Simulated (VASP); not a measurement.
Input of a VASP 6.6.1 run:

INCAR

```
SYSTEM = Al14GeN16
PREC = Accurate
ENCUT = 520
EDIFF = 1E-6
ISMEAR = -1
SIGMA = 0.01
LREAL = Auto
LASPH = .True.
NELM = 120
ALGO = Normal
ISIF = 2
LWAVE = .False.
LCHARG = .True.
GGA = PE
LELF = .True.
LVHAR = .True.
NELECT = 138.0
NBANDS = 89
GGA_COMPAT = .False.
```

Contents of KPOINTS:

```
Automatic mesh
0
Gamma
  1 1 1
  0 0 0
```

Contents of POSCAR:

```
Al14GeN16
1.0
    6.2595139300      0.0000000600      0.0000000000
   -3.1297570200      5.4208980500      0.0000000000
    0.0000000000      0.0000000000     10.0348065100
Ge N Al
1 16 14
Direct
    0.3305021327      0.1694117786      0.2568559740
    0.3440250973      0.1559066361      0.4355908602
    0.1695394623      0.3303744091      0.1812008032
    0.3406010321      0.1593516372      0.9433354784
    0.1663306973      0.3335956466      0.7565461270
    0.3443645158      0.6874218893      0.4343528693
    0.1614687940      0.8330503449      0.1893085829
    0.3393299122      0.6798244397      0.9455969072
    0.1677704141      0.8348284635      0.6887565787
    0.8125064206      0.1555581646      0.4343580512
    0.6668661777      0.3384544301      0.1893101773
    0.8201366098      0.1606266974      0.9456137486
    0.6650903031      0.3321449589      0.6887606645
    0.8335888666      0.6663303601      0.4446616879
    0.6691359746      0.8307747016      0.1896664373
    0.8334483771      0.6664915880      0.9373523038
    0.6659454413      0.8339819193      0.6902413109
    0.3344026217      0.1655140849      0.7490555989
    0.1673367869      0.3326229295      0.9679099433
    0.3357515186      0.6642439955      0.2540768472
    0.1737043534      0.8307922318      0.4930829503
    0.3348343485      0.6697076659      0.7482951458
    0.1676311171      0.8345591354      0.9979843647
    0.8356577880      0.1641611670      0.2540806340
    0.6691309585      0.3262162364      0.4930895274
    0.8302169057      0.1650870284      0.7483032177
    0.6653898501      0.3323190998      0.9979904436
    0.8312704700      0.6686567275      0.2529209704
    0.6615086677      0.8384129195      0.4920595126
    0.8327601889      0.6671588207      0.7416103133
    0.6659829722      0.8339662392      1.0003012006
```

Potentials or basis: VASP PAW PBE potentials, release 64 (Ge_d, N, Al).

Launch:

```sh
$ cat potpaw_PBE.64/Ge_d/POTCAR potpaw_PBE.64/N/POTCAR potpaw_PBE.64/Al/POTCAR > POTCAR
$ mpirun -np 1 vasp_gam > vasp.out
```

Q: Estimate the largest force.

A: 0.042 eV/Å.

Forces on the atoms (eV/Å):
```
Ge  -0.002  0.002  0.042
N    0.001 -0.001 -0.036
N    0.002 -0.001  0.002
N   -0.001  0.000  0.000
N   -0.003  0.002 -0.003
N    0.003  0.004  0.006
N    0.000 -0.002 -0.002
N    0.001 -0.001  0.001
N    0.002  0.000 -0.001
N   -0.002 -0.005  0.005
N    0.002  0.002 -0.002
N    0.001 -0.001  0.000
N    0.002 -0.001 -0.001
N   -0.001  0.001  0.011
N   -0.001  0.001 -0.006
N   -0.002  0.001  0.005
N    0.000  0.000 -0.004
Al   0.000  0.001 -0.001
Al  -0.001  0.000 -0.007
Al   0.006  0.000 -0.010
Al  -0.004  0.009  0.006
Al   0.000 -0.002 -0.002
Al   0.003  0.000 -0.001
Al   0.004 -0.006 -0.011
Al  -0.010 -0.001  0.006
Al   0.002  0.002 -0.002
Al   0.001 -0.002 -0.001
Al   0.001 -0.001  0.001
Al   0.002 -0.002  0.007
Al   0.000 -0.001  0.001
Al  -0.004  0.002 -0.001
```

Caveat: the k points lie up to 1.16 Å⁻¹ apart, too coarse for converged energies, forces and pressures; the cell carries a net charge on a neutralising background, which shifts energy and pressure.

Run time: the PBE single point behind this (31 atoms in its input) took 2.8 min (wall time) on one MPI rank of Intel Xeon (Emerald Rapids). The host was shared with other jobs, which can slow a run.
